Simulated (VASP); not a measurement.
Crystal: As.

```
As
1.0
     3.94840    0.00000    0.00000
    -1.97420    3.41941    0.00000
     0.00000    0.00000    4.47959
As
3
Cartesian
  0.8900 0.0000 1.4932
  -0.4450 0.7707 2.9864
  1.5292 2.6487 0.0000
```

- Program: VASP 6.6.1
- Task: relaxation of cell and atoms
- Functional: PBEsol
- Potentials or basis: VASP PAW PBE potentials, release 64 (As)
- Cutoff: 500 eV
- k mesh: 6 × 6 × 4
- Occupations: gaussian, width 0.1 eV
- Spin: no spin polarisation

At the start: pressure 24.4 GPa; volume 20.16 Å³/atom.

Question: How do energy, volume and symmetry change on relaxing?

Answer: Over 18 steps the energy falls by 888.9 meV/atom and the volume is 19.57 Å³/atom (-2.9 %); space group P3_121 (No. 152, to 0.1 Å) before, Pm-3m (No. 221, to 0.1 Å).

The path:
| step | energy change (eV) | largest force (eV/Å) | pressure (GPa) | volume (Å³) |
| --- | --- | --- | --- | --- |
| 1 | 0.0000 | 5.2576 | 24.42 | 60.48 |
| 2 | -0.4645 | 0.1385 | -13.80 | 91.24 |
| 3 | -1.5890 | 0.7437 | -5.69 | 73.54 |
| 4 | -1.5978 | 0.8419 | -4.85 | 72.74 |
| 5 | -1.5997 | 0.9477 | -4.00 | 72.00 |
| 6 | -1.8756 | 1.2459 | -3.20 | 67.52 |
| 7 | -2.3952 | 1.2273 | 7.34 | 55.09 |
| 8 | -2.5036 | 0.7786 | 6.69 | 54.84 |
| 9 | -2.5515 | 0.0376 | 6.95 | 54.37 |
| 10 | -2.5582 | 0.1627 | 6.74 | 54.48 |
| 11 | -2.6257 | 0.1521 | 2.96 | 56.46 |
| 12 | -2.6511 | 0.1417 | 0.11 | 58.41 |
| 13 | -2.6521 | 0.1382 | -0.53 | 58.89 |
| 14 | -2.6588 | 0.1145 | -0.36 | 58.82 |
| 15 | -2.6663 | 0.0577 | 0.04 | 58.65 |
| 16 | -2.6666 | 0.0455 | 0.13 | 58.61 |
| 17 | -2.6666 | 0.0434 | 0.15 | 58.60 |
| 18 | -2.6668 | 0.0332 | 0.01 | 58.70 |

Final structure:
```
As
1.0
     3.77951    0.00000    0.00000
    -1.88976    3.27315    0.00000
     0.00000    0.00000    4.74475
As
3
Direct
  0.33195 0.00000 0.33333
  0.00000 0.33195 0.66667
  0.66805 0.66805 0.00000
```

Caveat: the PAW data sets were made with another functional, which shifts forces and pressure a little; an odd number of electrons without spin polarisation forces a metal; a magnetic or distorted state may lie lower.

Time and hardware: the PBEsol cell relaxation behind this (3 atoms in its input) took 5 min of wall time on one MPI rank of Intel Xeon 8481C. Command: `mpirun -np 1 vasp_std > vasp.out`. The host was shared, so the time is rough.
